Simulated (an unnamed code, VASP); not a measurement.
# Two plane-wave programs on Al2Cu

```
Al Cu
1.0
    -3.06687    3.06687    2.43527
     3.06687   -3.06687    2.43527
     3.06687    3.06687   -2.43527
Al Cu
4 2
Direct
  0.65943 0.15943 0.81887
  0.15943 0.34057 0.50000
  0.34057 0.84057 0.18113
  0.84057 0.65943 0.50000
  0.25000 0.25000 0.00000
  0.75000 0.75000 0.00000
```

Alike in both runs: functional r2SCAN; k mesh 9 × 9 × 9; occupations fermi-dirac, width 0.1 eV; no spin polarisation.

The unnamed code relaxed the structure, and its values are those at the end. VASP's run is a single point on that final structure, the one shown.

|  | VASP | unnamed code |
| --- | --- | --- |
| version | VASP 6.6.1 | unnamed code |
| potentials or method | VASP PAW PBE potentials, release 64 (Al, Cu) | PAW plane waves |
| plane-wave cutoff (eV) | 520 | 500 |
| valence electrons in the cell | 34 | 50 |

VASP gave:

```
pressure (GPa) : -5.9
```

Problem. Estimate the unnamed code's values.

Solution. Pressure (GPa): -5.8.

VASP's potentials were made for PBE, not for r2SCAN. VASP's potentials hold 34 valence electrons a cell and the unnamed code's 50, so a difference there can come from the potentials and not from the codes. The unnamed code's warnings: stress scf threshold loose.

How long it took:

- unnamed code: 30 s of wall time on 2 threads of an Intel Xeon Platinum 8488C (Sapphire Rapids), started by `dft run input.yaml --threads 2 --pin off --max-ram 5632MiB --backend cpu --events-out ev --progress --plain --runs-dir out`.

Each run was timed once on a host shared with other jobs, which can slow it. The unnamed code's time covers its whole relaxation, of 2 steps. The unnamed code was a development build.
